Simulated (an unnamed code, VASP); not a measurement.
ZnCd2Te3 in VASP and in the unnamed code

INCAR

```
SYSTEM = ZnCd2Te3
  PREC = Accurate
  ENCUT = 600
  EDIFF = 1E-7
  ISMEAR = 0
  SIGMA = 0.1
  LREAL = .FALSE.
  LASPH = .TRUE.
  NELM = 80
  ALGO = Normal
  ISIF = 3
  LWAVE = .FALSE.
  LCHARG = .FALSE.
  GGA = PE
  IBRION = 2
  NSW = 100
  EDIFFG = -0.01
```

File KPOINTS:

```
Automatic mesh
0
G
  6 6 6
  0 0 0
```

The input POSCAR:

```
ZnCd2Te3
1.0
    3.1390240200      1.8123163700      5.1579974100
   -3.1390240200      1.8123163700      5.1579974100
    0.0000000000     -3.6246327300      5.1579974100
Zn Cd Te
1 2 3
Direct
    0.5000000000      0.5000000000      0.5000000000
    0.1246800000      0.1246800000      0.1246800000
    0.8753200000      0.8753200000      0.8753200000
    0.0000000000      0.5000000000      0.5000000000
    0.5000000000      0.5000000000      0.0000000000
    0.5000000000      0.0000000000      0.5000000000
```

Input for the unnamed code:

```yaml
crystal:
  lattice:
    - [3.13902402, 1.81231637, 5.15799741]
    - [-3.13902402, 1.81231637, 5.15799741]
    - [0.0, -3.62463273, 5.15799741]
  atoms:
    - { symbol: Zn, position: [0.5, 0.5, 0.5] }
    - { symbol: Cd, position: [0.12468, 0.12468, 0.12468] }
    - { symbol: Cd, position: [0.87532, 0.87532, 0.87532] }
    - { symbol: Te, position: [0.0, 0.5, 0.5] }
    - { symbol: Te, position: [0.5, 0.5, 0.0] }
    - { symbol: Te, position: [0.5, 0.0, 0.5] }
basis:
  ecutwfc: 420
kpoints:
  mp_grid: { grid: [6, 6, 6] }
hamiltonian:
  xc: pbe
scf:
  occupations: { method: gaussian, width: 0.1 }
output:
  forces: true
  stress: true
  eigenvalues: true
  write_density: true
  write_potential: true
  elf: true
  volumetric_format: npy
relax:
  adjacent_minimum: "off"
  f_tol: 0.01
  max_steps: 80
  cell: { stress_tol: 0.05 }
```

Change from the starting cell: species swapped into the Nd2Al3Ga type (R-3m, No. 166).

Alike in both runs: task relaxation of cell and atoms; functional PBE; k mesh 6 × 6 × 6; occupations gaussian, width 0.1 eV; no spin polarisation.

```csv
,VASP,unnamed code
version,VASP 6.6.1,unnamed code
potentials or method,"VASP PAW PBE potentials, release 64 (Zn, Cd, Te)","scalar-relativistic, plane waves, PAW"
plane-wave cutoff (eV),600,420
valence electrons in the cell,54,100
```

```tsv
	VASP	unnamed code	unnamed code less VASP
gap on the k mesh at the Fermi level, each at its own relaxed structure (eV)	none	none	-
relaxed volume (Å³/atom)	28.86	28.93	+0.068
relaxed length of the cell vector where the two differ most in proportion (Å)	5.607	5.606	-0.0015
```

A gap of «none» marks a metal or a gap that the smearing closes. VASP's potentials hold 54 valence electrons a cell and the unnamed code's 100, so a difference there can come from the potentials and not from the codes.

Spin-orbit coupling is off throughout.

Run times:

- unnamed code: 10 min of wall time on 1 thread of an Arm Neoverse V1, started by `dft run input.yaml --threads 1 --pin off --max-ram 2560MiB --backend cpu --events-out ev --progress --plain --runs-dir out`.

Each time is that of a single run on a shared host, so it is rough. The unnamed code's time covers its whole relaxation, of 18 steps. The unnamed code was a development build.
